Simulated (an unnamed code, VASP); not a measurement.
**Ge in VASP and in the unnamed code**

```
Ge
1.0
     4.90877    0.00000    0.00000
    -2.45438    4.25112    0.00000
     0.00000    0.00000    2.78634
Ge
3
Direct
  0.00000 0.00000 0.00000
  0.33333 0.66667 0.50000
  0.66667 0.33333 0.50000
```

Alike in both runs: functional PBE; k mesh 8 × 8 × 11; occupations fermi-dirac, width 0.1 eV; no spin polarisation.

The unnamed code relaxed the structure, and its values are those at the end. VASP's run is a single point on that final structure, the one shown.

|  | VASP | unnamed code |
| --- | --- | --- |
| version | VASP 6.6.1 | unnamed code |
| potentials or method | VASP PAW PBE potentials, release 64 (Ge_d) | plane waves (420 eV) with PAW, scalar-relativistic |
| plane-wave cutoff (eV) | 520 | 420 |
| valence electrons in the cell | 42 | 42 |

```csv
,VASP,unnamed code,unnamed code less VASP
pressure (GPa),0.0,0.0,0.00
```

With one functional, cell and mesh, what is left measures potentials, basis and numerics.
